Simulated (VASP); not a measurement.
A run of VASP 6.6.1 is set up as follows.

Contents of INCAR:

```
SYSTEM = CsCaH3
PREC = Accurate
ENCUT = 520
EDIFF = 1E-6
ISMEAR = 0
SIGMA = 0.05
LREAL = .False.
LASPH = .True.
NELM = 100
ALGO = Normal
ISIF = 2
LWAVE = .False.
LCHARG = .True.
LELF = .True.
LVHAR = .True.
NBANDS = 19
```

File KPOINTS:

```
regular mesh
0
Gamma
  6 6 6
  0 0 0
```

Contents of POSCAR:

```
CsCaH3
1.0
    4.7514282248      0.0000000000      0.0000000000
    0.0000000000      4.7514282248      0.0000000000
    0.0000000000      0.0000000000      4.3713139668
Cs Ca H
1 1 3
Direct
    0.0000000000      0.0000000000      0.0000000000
    0.5000000000      0.5000000000      0.5000000000
    0.5000000000      0.0000000000      0.5000000000
    0.0000000000      0.5000000000      0.5000000000
    0.5000000000      0.5000000000      0.0000000000
```

Potentials or basis: VASP PAW LDA potentials, release 64 (Cs_sv, Ca_sv, H).

Command:

```sh
$ cat potpaw_LDA.64/Cs_sv/POTCAR potpaw_LDA.64/Ca_sv/POTCAR potpaw_LDA.64/H/POTCAR > POTCAR
$ mpirun -np 1 vasp_std > vasp.out
```

(1) Estimate the pressure.

(2) Estimate the band gap on the k mesh.

Results:

(1) -2.1 GPa.

(2) 2.70 eV.

Caveat: spin-orbit coupling is left out, which moves the levels of the heavy elements.

Timing: the LDA single point behind this (5 atoms in its input) took 46 s of wall time on one MPI rank of Intel Xeon 8481C. The host was shared with other jobs, which can slow a run.
